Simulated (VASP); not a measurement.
**HfMo: relaxation of cell and atoms with r2SCAN**

HfMo:

```
CELL_PARAMETERS angstrom
3.34053 0.00000 0.00000
0.00000 3.34053 0.00000
0.00000 0.00000 3.34053
ATOMIC_POSITIONS crystal
Hf 0.00000 0.00000 0.00000
Mo 0.50000 0.50000 0.50000
```

```
Program                : VASP 6.6.1
Task                   : relaxation of cell and atoms
Functional             : r2SCAN
Potentials or basis    : VASP PAW PBE potentials, release 64 (Hf_pv, Mo_sv)
Cutoff                 : 600 eV
k mesh                 : 6 × 6 × 6
Occupations            : gaussian, width 0.1 eV
Spin                   : no spin polarisation
Dipole correction      : no
Further INCAR settings : ALGO = Normal; EDIFF = 1e-06; IBRION = 2; EDIFFG = -0.04; NSW = 90; ISIF = 3
```

- Relaxed volume: 18.09 Å³/atom
- Relaxed cell: a = 3.307 Å, b = 3.307 Å, c = 3.307 Å, α = 90.00°, β = 90.00°, γ = 90.00°
- Space group after relaxing (to 0.1 Å): Pm-3m (No. 221)
- Energy gained by relaxing: 8.7 meV/atom
- Ionic steps: 3
- Pressure after relaxing: -0.1 GPa
- Band gap on the k mesh: zero (bands 12 and 13 overlap by 2.87 eV)

The path:
| step | energy change (eV) | largest force (eV/Å) | pressure (GPa) | volume (Å³) |
| --- | --- | --- | --- | --- |
| 1 | 0.0000 | 0.0000 | -4.91 | 37.28 |
| 2 | 0.0368 | 0.0000 | 9.60 | 34.28 |
| 3 | -0.0174 | 0.0000 | -0.11 | 36.18 |

Final structure:
```
Hf Mo
1.0
     3.30727    0.00000    0.00000
     0.00000    3.30727    0.00000
     0.00000    0.00000    3.30727
Hf Mo
1 1
Direct
  0.00000 0.00000 0.00000
  0.50000 0.50000 0.50000
```

Levels at points of the mesh, in eV from the Fermi level:
| k point | band 10 | band 11 | band 12 | band 13 | band 14 | band 15 |
| --- | --- | --- | --- | --- | --- | --- |
| (0.00, 0.00, 0.00) | -3.67 | 0.49 | 0.49 | 0.49 | 4.14 | 4.14 |
| (0.50, 0.00, 0.00) | -1.50 | 0.08 | 0.30 | 0.30 | 1.61 | 2.56 |
| (0.50, 0.50, 0.00) | -1.51 | -1.51 | 2.02 | 2.02 | 3.03 | 3.27 |
| (0.50, 0.50, 0.50) | -1.52 | -0.58 | -0.58 | -0.58 | 3.15 | 3.15 |

It took 2.1 min on 1 thread of Intel Xeon 8481C, with other jobs on the host, peak memory 0.18 GiB.

Caveat: the PAW data sets were made with another functional, which shifts forces and pressure a little; spin-orbit coupling is left out, which moves the levels of the heavy elements.
